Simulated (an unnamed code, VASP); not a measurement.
Cu2O: VASP beside the unnamed code

File POSCAR:

```
Cu2O
1.0
    4.0762370862      0.0000000000      0.0000000000
    0.0000000000      4.0762370862      0.0000000000
    0.0000000000      0.0000000000      4.5425864349
Cu O
4 2
Direct
    0.2500000000      0.2500000000      0.7500000000
    0.7500000000      0.2500000000      0.2500000000
    0.2500000000      0.7500000000      0.2500000000
    0.7500000000      0.7500000000      0.7500000000
    0.5000000000      0.5000000000      0.5000000000
    0.0000000000      0.0000000000      0.0000000000
```

The input INCAR.step1:

```
PREC = Accurate
ENCUT = 660
ISMEAR = 0
SIGMA = 0.01
LREAL = F
LASPH = T
NELM = 120
NBANDS = 37
GGA = PE
ALGO = Normal
EDIFF = 1E-5
LWAVE = T
LCHARG = F
GGA_COMPAT = F
```

Contents of INCAR.step2:

```
PREC = Accurate
ENCUT = 660
EDIFF = 1E-6
ISMEAR = 0
SIGMA = 0.01
LREAL = F
LASPH = T
NELM = 120
ALGO = Normal
ISIF = 2
LWAVE = F
LCHARG = F
METAGGA = R2SCAN
LMIXTAU = T
NBANDS = 37
ISTART = 1
GGA_COMPAT = F
```

Contents of KPOINTS:

```
regular mesh
0
Gamma
  6 6 6
```

Input for the unnamed code:

```yaml
crystal:
  lattice:
    - [4.0762370862, 0.0, 0.0]
    - [0.0, 4.0762370862, 0.0]
    - [0.0, 0.0, 4.5425864349]
  atoms:
    - { symbol: Cu, position: [0.25, 0.25, 0.75] }
    - { symbol: Cu, position: [0.75, 0.25, 0.25] }
    - { symbol: Cu, position: [0.25, 0.75, 0.25] }
    - { symbol: Cu, position: [0.75, 0.75, 0.75] }
    - { symbol: O, position: [0.5, 0.5, 0.5] }
    - { symbol: O, position: [0.0, 0.0, 0.0] }
kpoints:
  mp_grid: { grid: [6, 6, 6] }
  band_path:
    path: [[0.0, 0.0, 0.0], [0.0, 0.5, 0.0], [0.5, 0.5, 0.0], [0.5, 0.5, 0.5]]
    npoints: 1
hamiltonian:
  xc: r2scan
scf:
  occupations: { method: fixed }
  n_extra_bands: 5
output:
  forces: true
  stress: true
  eigenvalues: true
  write_density: true
  write_potential: true
  elf: true
  volumetric_format: npy
```

Change from the starting cell: epitaxial_xy strain -4.0%.

Alike in both runs: task single point; functional r2SCAN; k mesh 6 × 6 × 6; no spin polarisation.

|  | VASP | unnamed code |
| --- | --- | --- |
| version | VASP 6.6.1 | unnamed code |
| potentials or method | VASP PAW PBE potentials, release 64 (Cu, O) | plane waves, PAW |
| plane-wave cutoff (eV) | 660 | 500 |
| occupations | gaussian, width 0.01 eV | fixed |
| valence electrons in the cell | 56 | 88 |

```tsv
	VASP	unnamed code	unnamed code less VASP
gap on the k mesh at the Fermi level (eV)	0.70	0.70	+0.005
pressure (GPa)	2.2	1.3	-0.94
traceless stress, the component that is largest in VASP (GPa)	-1.05	-1.25	-0.199
```

VASP's potentials were made for PBE, not for r2SCAN. VASP's potentials hold 56 valence electrons a cell and the unnamed code's 88, so a difference there can come from the potentials and not from the codes.

How long it took:

- unnamed code: 8.1 s of wall time on 2 threads of an AMD EPYC 7R13 (Zen 3), started by `dft run input.yaml --threads 2 --pin off --max-ram 20275MiB --backend cpu --events-out ev --progress --plain --runs-dir out`.

Each run was timed once on a shared host, so it is rough. A time includes anything else that the run computed. The unnamed code was a development build. These times show the scale of the cost.
